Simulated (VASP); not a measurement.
# CdO (Fm-3m) in VASP: single point with PBEsol

Aim: the single point of CdO with PBEsol.

Everything below comes from runs of VASP 6.6.1. Logs are shortened: lines on timing, memory, paths and dates and some standing lists are left out, and cuts for length are marked.

**1. The cell of the first run**

The structure is cubic, space group Fm-3m (No. 225). Conventional cell: a = 4.699 Å, b = 4.699 Å, c = 4.699 Å, α = 90.00°, β = 90.00°, γ = 90.00°. Cd (site symmetry m-3m) has 6 O at 2.35 Å within 3.1 Å. Within 3.1 Å of O (site symmetry m-3m) lie 6 Cd at 2.35 Å.

**2. Single point, PBEsol**

INCAR reads:

```
SYSTEM = CdO
PREC = Accurate
ENCUT = 700
EDIFF = 1E-6
ISMEAR = -1
SIGMA = 0.01
LREAL = .False.
LASPH = .True.
NELM = 120
ALGO = Normal
ISIF = 2
LWAVE = .False.
LCHARG = .False.
GGA = PS
NBANDS = 20
GGA_COMPAT = .False.
```

KPOINTS reads:

```
regular mesh
0
Gamma
  8 8 8
  0 0 0
```

POSCAR reads:

```
CdO
1.0
    3.3226950000      0.0000000000      0.0000000000
    1.6613475000      2.8775382790      0.0000000000
    1.6613475000      0.9591794263      2.7129691070
Cd O
1 1
Direct
    0.0000000000      0.0000000000      0.0000000000
    0.5000000000      0.5000000000      0.5000000000
```

Potentials or basis: VASP PAW PBE potentials, release 64 (Cd_sv_GW, O).

Started as:

```sh
cat potpaw_PBE.64/Cd_sv_GW/POTCAR potpaw_PBE.64/O/POTCAR > POTCAR
mpirun -np 1 vasp_std > vasp.out
```

OUTCAR:

```text
SYSTEM = CdO
   PREC = Accurate
   ENCUT = 700
   EDIFF = 1E-6
   ISMEAR = -1
   LREAL = .False.
   LASPH = .True.
   NELM = 120
   ISIF = 2
   GGA = PS

 ion  position               nearest neighbor table
   1  0.000  0.000  0.000-
   2  0.500  0.500  0.500-

  LATTYP: Found a face centered cubic cell.
 ALAT       =     4.6990003326

  Lattice vectors:

 A1 = (   3.3226950000,   0.0000000000,   0.0000000000)
 A2 = (   1.6613475000,   2.8775382790,   0.0000000000)
 A3 = (   1.6613475000,   0.9591794263,   2.7129691070)

Analysis of symmetry for initial positions (statically):
=====================================================================
 Subroutine PRICEL returns:
 Original cell was already a primitive cell.

 Routine SETGRP: Setting up the symmetry group for a
 face centered cubic supercell.

 Subroutine GETGRP returns: Found 48 space group operations
 (whereof 48 operations were pure point group operations)
 out of a pool of 48 trial point group operations.

The static configuration has the point symmetry O_h .

Analysis of symmetry for dynamics (positions and initial velocities):
=====================================================================
 Subroutine PRICEL returns:
 Original cell was already a primitive cell.

 Routine SETGRP: Setting up the symmetry group for a
 face centered cubic supercell.

 Subroutine GETGRP returns: Found 48 space group operations
 (whereof 48 operations were pure point group operations)
 out of a pool of 48 trial point group operations.

The dynamic configuration has the point symmetry O_h .

 Subroutine INISYM returns: Found 48 space group operations
 (whereof 48 operations are pure point group operations),
 and found     1 'primitive' translations

----------------------------------------------------------------------------------------

                                     Primitive cell

  volume of cell :      25.9392

  direct lattice vectors                    reciprocal lattice vectors
     3.322695000  0.000000000  0.000000000     0.300960515 -0.173759635 -0.122866616
     1.661347500  2.877538279  0.000000000     0.000000000  0.347519269 -0.122866616
     1.661347500  0.959179426  2.712969107     0.000000000  0.000000000  0.368599848

  length of vectors
     3.322695000  3.322695000  3.322695000     0.368599848  0.368599848  0.368599848

  position of ions in fractional coordinates (direct lattice)
     0.000000000  0.000000000  0.000000000
     0.500000000  0.500000000  0.500000000

  ion indices of the primitive-cell ions
   primitive index   ion index
                 1           1
                 2           2

----------------------------------------------------------------------------------------

 KPOINTS: regular mesh

Automatic generation of k-mesh.
 Grid dimensions read from file:
 generate k-points for:    8    8    8

 Generating k-lattice:

  Cartesian coordinates                     Fractional coordinates (reciprocal lattice)
     0.037620064 -0.021719954 -0.015358327     0.125000000  0.000000000  0.000000000
     0.000000000  0.043439909 -0.015358327     0.000000000  0.125000000  0.000000000
     0.000000000  0.000000000  0.046074981     0.000000000  0.000000000  0.125000000

  Length of vectors
     0.046074981  0.046074981  0.046074981

  Shift w.r.t. Gamma in fractional coordinates (k-lattice)
     0.000000000  0.000000000  0.000000000

 Subroutine IBZKPT returns following result:
 ===========================================

 Found     29 irreducible k-points:

 Following reciprocal coordinates:
            Coordinates               Weight
  0.000000  0.000000  0.000000      1.000000
  0.125000 -0.000000  0.000000      8.000000
  0.250000 -0.000000  0.000000      8.000000
  0.375000  0.000000  0.000000      8.000000
  0.500000 -0.000000  0.000000      4.000000
  0.125000  0.125000  0.000000      6.000000
[... 16 lines left out ...]
  0.500000  0.250000  0.125000     48.000000
 -0.375000  0.250000  0.125000     24.000000
 [... further k-points ...]
   k-points           NKPTS =     29   k-points in BZ     NKDIM =     29   number of bands    NBANDS=     20
   number of dos      NEDOS =    301   number of ions     NIONS =      2
   total plane-waves  NPLWV =  27000
   dimension x,y,z NGX =    30 NGY =   30 NGZ =   30
   dimension x,y,z NGXF=    60 NGYF=   60 NGZF=   60
   ions per type =               1   1
   NGX,Y,Z   is equivalent  to a cutoff of  15.01, 15.01, 15.01 a.u.
   NGXF,Y,Z  is equivalent  to a cutoff of  30.02, 30.02, 30.02 a.u.
 SYSTEM =  CdO
   PREC   = accura    normal or accurate (medium, high low for compatibility)
   ISTART =      0    job   : 0-new  1-cont  2-samecut
   ICHARG =      2    charge: 1-file 2-atom 10-const
   ISPIN  =      1    spin polarized calculation?
   LNONCOLLINEAR =      F non collinear calculations
   LSORBIT =      F    spin-orbit coupling
   LASPH  =      T    aspherical Exc in radial PAW
   ENCUT  =  700.0 eV  51.45 Ry    7.17 a.u.   7.17  7.17  7.17*2*pi/ulx,y,z
   NELM   =    120;   NELMIN=  2; NELMDL= -5     # of ELM steps
   EDIFF  = 0.1E-05   stopping-criterion for ELM
   LREAL  =      F    real-space projection
   EDIFFG = 0.1E-04   stopping-criterion for IOM
   NSW    =      0    number of steps for IOM
   IBRION =     -1    ionic relax: 0-MD 1-quasi-New 2-CG
   NFREE  =      0    steps in history (QN), initial steepest desc. (CG)
   ISIF   =      2    stress and relaxation
   ISYM   =      2    0-nonsym 1-usesym 2-fastsym
   POTIM  = 0.5000    time-step for ionic-motion
   TEBEG  =    0.0;   TEEND  =   0.0 temperature during run
   PSTRESS=    0.0 pullay stress
   NELECT =      26.0000    total number of electrons
   NUPDOWN=      -1.0000    fix difference up-down
   EMIN   =  10.00;   EMAX   =-10.00  energy-range for DOS
   EFERMI =   0.00;   METHOD = LEGACY
   ISMEAR =    -1;   SIGMA  =   0.01  broadening in eV -4-tet -1-fermi 0-gaus
   EFERMI_NEDOS =   21; number of points for ismear=-14 and -15
   IALGO  =     38    algorithm
   IMIX   =      4    mixing-type and parameters
     AMIX     =   0.40;   BMIX     =  1.00
     AMIX_MAG =   1.60;   BMIX_MAG =  1.00
  volume/ion in A,a.u.               =      12.97        87.52
  Fermi-wavevector in a.u.,A,eV,Ry     =   1.638377  3.096083 36.521829  2.684279
  Thomas-Fermi vector in A             =   2.729360
   LORBIT       =      0    0 simple, 1 ext, 2 COOP (PROOUT), +10 PAW based schemes
   GGA     = PS    functional components
   LHFCALC =     F    Hartree Fock is set to
   AEXX    =    0.0000 exact exchange contribution
   IVDW    =     0    specifies the selected vdW correction
   LEPSILON=     F    determine dielectric tensor
   LRPA    =     F    only Hartree local field effects (RPA)
 non-spin polarized calculation
  energy-cutoff  :      700.00
  volume of cell :       25.94
 maximum number of plane-waves:      1106
 NGX is ok and might be reduce to    30
   NGX = 15   NGY = 15   NGZ = 15

 number of electron      25.9999995 magnetization

 Free energy of the ion-electron system (eV)
  ---------------------------------------------------
  ext. energy  EPLUGINS =         0.00000000
  ---------------------------------------------------
  free energy    TOTEN  =        -8.62535474 eV

  energy without entropy =       -8.62523411  energy(sigma->0) =       -8.62529443

 E-fermi :   4.8523     XC(G=0): -12.1908

 val. band max:        4.8327343872   @ k =   0.5000  -0.0000   0.0000
 cond. band min:       5.7057138076   @ k =   0.1250  -0.0000   0.0000
 fundamental gap:      0.8729794204
 Fermi energy:         4.8523192695

 k-point     1 :       0.0000    0.0000    0.0000
  band No.  band energies     occupation
      1     -95.4592      2.00000
      2     -56.5667      2.00000
      3     -56.5667      2.00000
      4     -56.5667      2.00000
      5     -12.4840      2.00000
      6      -1.8266      2.00000
[... 12 lines left out ...]
     19      22.9234      0.00000
     20      22.9234      0.00000

 k-point     2 :       0.1250   -0.0000    0.0000
  band No.  band energies     occupation
      1     -95.4590      2.00000
      2     -56.5692      2.00000
      3     -56.5671      2.00000
      4     -56.5671      2.00000
      5     -12.3750      2.00000
      6      -1.8967      2.00000
[... 12 lines left out ...]
     19      23.2858      0.00000
     20      23.2858      0.00000

 k-point     3 :       0.2500   -0.0000    0.0000
  band No.  band energies     occupation
      1     -95.4587      2.00000
      2     -56.5752      2.00000
      3     -56.5680      2.00000
      4     -56.5680      2.00000
      5     -12.0982      2.00000
      6      -2.1759      2.00000
[... 12 lines left out ...]
     19      24.1567      0.00000
     20      24.1567      0.00000

 k-point     4 :       0.3750    0.0000    0.0000
  band No.  band energies     occupation
      1     -95.4584      2.00000
      2     -56.5812      2.00000
      3     -56.5689      2.00000
      4     -56.5689      2.00000
      5     -11.7985      2.00000
      6      -2.6157      2.00000
[... 12 lines left out ...]
     19      25.4842      0.00000
     20      25.4843      0.00000

 k-point     5 :       0.5000   -0.0000    0.0000
  band No.  band energies     occupation
      1     -95.4582      2.00000
      2     -56.5836      2.00000
      3     -56.5693      2.00000
      4     -56.5693      2.00000
      5     -11.6662      2.00000
      6      -2.8360      2.00000
[... 12 lines left out ...]
     19      25.3034      0.00000
     20      26.7014      0.00000

 k-point     6 :       0.1250    0.1250    0.0000
  band No.  band energies     occupation
      1     -95.4590      2.00000
      2     -56.5691      2.00000
      3     -56.5677      2.00000
      4     -56.5677      2.00000
      5     -12.3454      2.00000
      6      -1.8978      2.00000
[... 12 lines left out ...]
     19      23.7047      0.00000
     20      25.6665      0.00000

 k-point     7 :       0.2500    0.1250    0.0000
  band No.  band energies     occupation
      1     -95.4587      2.00000
      2     -56.5735      2.00000
      3     -56.5688      2.00000
      4     -56.5685      2.00000
      5     -12.1424      2.00000
      6      -2.1608      2.00000
[... 12 lines left out ...]
     19      24.2754      0.00000
     20      26.3657      0.00000
[... 277 lines left out ...]
 k-point    20 :      -0.3750    0.3750   -0.0000
  band No.  band energies     occupation
      1     -95.4579      2.00000
      2     -56.5800      2.00000
      3     -56.5769      2.00000
      4     -56.5721      2.00000
      5     -11.7275      2.00000
      6      -2.2812      2.00000
[... 12 lines left out ...]
     19      25.9224      0.00000
     20      28.7712      0.00000

 k-point    21 :       0.5000    0.5000    0.0000
  band No.  band energies     occupation
      1     -95.4579      2.00000
      2     -56.5826      2.00000
      3     -56.5734      2.00000
      4     -56.5734      2.00000
      5     -11.8185      2.00000
      6      -2.2996      2.00000
[... 12 lines left out ...]
     19      27.8364      0.00000
     20      29.0034      0.00000

 k-point    22 :       0.3750    0.2500    0.1250
  band No.  band energies     occupation
      1     -95.4584      2.00000
      2     -56.5767      2.00000
      3     -56.5712      2.00000
      4     -56.5692      2.00000
      5     -11.9592      2.00000
      6      -2.3000      2.00000
[... 12 lines left out ...]
     19      25.8236      0.00000
     20      26.5150      0.00000

 k-point    23 :       0.5000    0.2500    0.1250
  band No.  band energies     occupation
      1     -95.4581      2.00000
      2     -56.5800      2.00000
      3     -56.5731      2.00000
      4     -56.5702      2.00000
      5     -11.7700      2.00000
      6      -2.3796      2.00000
[... 12 lines left out ...]
     19      25.1798      0.00000
     20      26.5939      0.00000

 k-point    24 :      -0.3750    0.2500    0.1250
  band No.  band energies     occupation
      1     -95.4580      2.00000
      2     -56.5814      2.00000
      3     -56.5737      2.00000
      4     -56.5708      2.00000
      5     -11.6897      2.00000
      6      -2.4590      2.00000
[... 12 lines left out ...]
     19      24.0599      0.00000
     20      27.1649      0.00000

 [... further k-points ...]

------------------------ aborting loop because EDIFF is reached ----------------------------------------

  FORCE on cell =-STRESS in cart. coord.  units (eV):
  Direction    XX          YY          ZZ          XY          YZ          ZX
  --------------------------------------------------------------------------------------
  -------------------------------------------------------------------------------------
  Total       -0.1560138     -0.1560138     -0.1560138      0.0000000      0.0000000     -0.0000000
  in kB       -9.6364520     -9.6364520     -9.6364520      0.0000000      0.0000000     -0.0000000
  external PRESSURE =      -9.6364520 kB  Pullay stress =       0.0000000 kB

 VOLUME and BASIS-vectors are now :
 -----------------------------------------------------------------------------
  energy-cutoff  :      700.00
  volume of cell :       25.94
      direct lattice vectors                 reciprocal lattice vectors
     3.322695000  0.000000000  0.000000000     0.300960515 -0.173759635 -0.122866616
     1.661347500  2.877538279  0.000000000     0.000000000  0.347519269 -0.122866616
     1.661347500  0.959179426  2.712969107     0.000000000  0.000000000  0.368599848

 POSITION                                       TOTAL-FORCE (eV/Angst)
 -----------------------------------------------------------------------------------
      0.00000      0.00000      0.00000        -0.000000     -0.000000      0.000000
      3.32269      1.91836      1.35648         0.000000      0.000000      0.000000
 -----------------------------------------------------------------------------------
    total drift:                                0.000000      0.000000     -0.000000

  FREE ENERGIE OF THE ION-ELECTRON SYSTEM (eV)
  ---------------------------------------------------
  free  energy   TOTEN  =        -8.6253547433 eV

  energy  without entropy=       -8.6252341092  energy(sigma->0) =       -8.62529443
```

Wall time 30 s (1 thread of Intel Xeon Platinum 8375C at 2.90GHz (Ice Lake), shared host); peak memory 0.19 GiB.

What came out:

```yaml
Free_energy: -8.6254 eV
Pressure: -1.0 GPa
Band_gap_on_the_k_mesh: zero (bands 13 and 14 overlap by 0.52 eV)
```

Levels at points of the mesh, in eV from the Fermi level:
| k point | band 10 | band 11 | band 12 | band 13 | band 14 | band 15 | band 16 | band 17 |
| --- | --- | --- | --- | --- | --- | --- | --- | --- |
| (0.00, 0.00, 0.00) | -6.38 | -1.41 | -1.41 | -1.41 | -0.54 | 14.28 | 16.86 | 16.86 |
| (0.50, 0.00, 0.00) | -6.12 | -3.85 | -0.02 | -0.02 | 4.26 | 7.23 | 11.71 | 11.71 |
| (0.50, 0.50, 0.00) | -5.66 | -4.43 | -2.39 | -2.39 | 3.77 | 8.38 | 11.05 | 13.16 |

Caveat: semilocal functionals underestimate gaps, and a narrow one can read as zero; the PAW data sets were made with another functional, which shifts forces and pressure a little.

The gap in the log of VASP goes by the Fermi energy; the results here count the filled bands.